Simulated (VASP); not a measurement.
# W (Pm-3n) in VASP: further runs, part 2 of 2

VASP 6.6.1. The steps go on from the part before.

**3. Single point, r2SCAN (15.64 Å³/atom)**

This run uses another cell than the first one, of 15.64 Å³/atom.

The input, POSCAR:

```
W
1.0
    5.0019878165      0.0000000000      0.0000000000
    0.0000000000      5.0019878165      0.0000000000
    0.0000000000      0.0000000000      5.0019878165
W
8
Direct
    0.0000000000      0.0000000000      0.0000000000
    0.5000000000      0.5000000000      0.5000000000
    0.0000000000      0.5000000000      0.2500000000
    0.0000000000      0.5000000000      0.7500000000
    0.2500000000      0.0000000000      0.5000000000
    0.7500000000      0.0000000000      0.5000000000
    0.5000000000      0.7500000000      0.0000000000
    0.5000000000      0.2500000000      0.0000000000
```

The input, INCAR.step1:

```
PREC     = Accurate       # precision mode
ENCUT    = 520            # plane-wave cutoff, eV
ISMEAR   = 0              # smearing method
SIGMA    = 0.1            # smearing width, eV
LREAL    = F              # projectors in reciprocal space
LASPH    = T              # aspherical terms in the spheres
NELM     = 100            # most SCF steps
NBANDS   = 66             # bands
GGA      = PE             # functional
ALGO     = Normal         # electronic algorithm
EDIFF    = 1E-4           # SCF threshold, eV
LWAVE    = T              # write WAVECAR
LCHARG   = F              # write CHGCAR
```

The input, INCAR.step2:

```
PREC     = Accurate       # precision mode
ENCUT    = 520            # plane-wave cutoff, eV
EDIFF    = 1E-7           # SCF threshold, eV
ISMEAR   = 0              # smearing method
SIGMA    = 0.1            # smearing width, eV
LREAL    = F              # projectors in reciprocal space
LASPH    = T              # aspherical terms in the spheres
NELM     = 100            # most SCF steps
ALGO     = Normal         # electronic algorithm
ISIF     = 2              # what is computed and relaxed
LWAVE    = F              # write WAVECAR
LCHARG   = T              # write CHGCAR
METAGGA  = R2SCAN         # meta-GGA
LMIXTAU  = T            
LELF     = T              # ELF
LVHAR    = T            
NBANDS   = 66             # bands
ISTART   = 1
```

The input, KPOINTS:

```
Automatic mesh
0
Gamma
  8 8 8
```

Potentials or basis: VASP PAW PBE potentials, release 64 (W_sv).

On the command line:

```sh
$ cat potpaw_PBE.64/W_sv/POTCAR > POTCAR
$ cp INCAR.step1 INCAR
$ mpirun -np 1 vasp_std > vasp.out
$ cp INCAR.step2 INCAR
$ mpirun -np 1 vasp_std > vasp.out
```

OUTCAR:

```text
PREC = Accurate
   ENCUT = 520
   EDIFF = 1E-7
   ISMEAR = 0
   LREAL = F
   LASPH = T
   NELM = 100
   ISIF = 2
   METAGGA = R2SCAN
   ISTART = 1

 ion  position               nearest neighbor table
   1  0.000  0.000  0.000-   3 2.80   4 2.80   5 2.80   6 2.80   7 2.80   8 2.80   5 2.80   6 2.80
                             3 2.80   4 2.80   7 2.80   8 2.80
   2  0.500  0.500  0.500-   3 2.80   4 2.80   5 2.80   6 2.80   7 2.80   8 2.80   7 2.80   8 2.80
                             5 2.80   6 2.80   3 2.80   4 2.80
   3  0.000  0.500  0.250-   4 2.50   4 2.50   1 2.80   2 2.80   1 2.80   2 2.80   8 3.06   5 3.06
                             6 3.06   5 3.06   6 3.06   7 3.06   7 3.06   8 3.06
[... 1882 lines left out ...]
  external PRESSURE =     116.6861635 kB  Pullay stress =       0.0000000 kB

 VOLUME and BASIS-vectors are now :
 -----------------------------------------------------------------------------
  energy-cutoff  :      520.00
  volume of cell :      125.15
      direct lattice vectors                 reciprocal lattice vectors
     5.001987816  0.000000000  0.000000000     0.199920519  0.000000000  0.000000000
     0.000000000  5.001987816  0.000000000     0.000000000  0.199920519  0.000000000
     0.000000000  0.000000000  5.001987816     0.000000000  0.000000000  0.199920519

 POSITION                                       TOTAL-FORCE (eV/Angst)
 -----------------------------------------------------------------------------------
      0.00000      0.00000      0.00000         0.000000      0.000000      0.000000
      2.50099      2.50099      2.50099         0.000000      0.000000      0.000000
      0.00000      2.50099      1.25050         0.000000     -0.000000      0.000000
      0.00000      2.50099      3.75149         0.000000      0.000000     -0.000000
      1.25050      0.00000      2.50099        -0.000000      0.000000      0.000000
      3.75149      0.00000      2.50099         0.000000     -0.000000      0.000000
      2.50099      3.75149      0.00000         0.000000     -0.000000     -0.000000
      2.50099      1.25050      0.00000        -0.000000      0.000000      0.000000
 -----------------------------------------------------------------------------------
    total drift:                                0.000000     -0.000000      0.000000

  FREE ENERGIE OF THE ION-ELECTRON SYSTEM (eV)
  ---------------------------------------------------
  free  energy   TOTEN  =      -409.7947199109 eV

  energy  without entropy=     -409.7861809527  energy(sigma->0) =     -409.79045043
```

OSZICAR.step1:

```text
N       E                     dE             d eps       ncg     rms          rms(c)
DAV:   1     0.161241125483E+04    0.16124E+04   -0.63085E+04  4628   0.202E+03
DAV:   2     0.139922492972E+02   -0.15984E+04   -0.15610E+04  4644   0.664E+02
DAV:   3    -0.102027859408E+03   -0.11602E+03   -0.10814E+03  5244   0.158E+02
DAV:   4    -0.107262014761E+03   -0.52342E+01   -0.50129E+01  5472   0.288E+01
DAV:   5    -0.107416921061E+03   -0.15491E+00   -0.15397E+00  5446   0.476E+00    0.619E+01
DAV:   6    -0.103716383379E+03    0.37005E+01   -0.52815E+00  5418   0.142E+01    0.257E+01
DAV:   7    -0.102698871859E+03    0.10175E+01   -0.32991E+00  5304   0.109E+01    0.191E+00
DAV:   8    -0.102654334073E+03    0.44538E-01   -0.28847E-01  5792   0.438E+00    0.112E+00
DAV:   9    -0.102635355823E+03    0.18978E-01   -0.38235E-02  5582   0.144E+00    0.258E-01
DAV:  10    -0.102635290870E+03    0.64952E-04   -0.30459E-03  5878   0.408E-01    0.115E-01
DAV:  11    -0.102635261542E+03    0.29329E-04   -0.21749E-04  3628   0.816E-02
   1 F= -.10263526E+03 E0= -.10263019E+03  d E =-.101365E-01
```

Run time: 19 min. Hardware: 1 thread of AMD EPYC (Zen 3), shared host; peak memory 0.34 GiB.

Results:

```
Free energy            : -409.7947 eV
Pressure               : 11.7 GPa
Band gap on the k mesh : zero (bands 56 and 57 overlap by 0.89 eV)
```

Caveat: the cell stands under pressure; the PAW data sets were made with another functional, which shifts forces and pressure a little; spin-orbit coupling is left out, which moves the levels of the heavy elements.
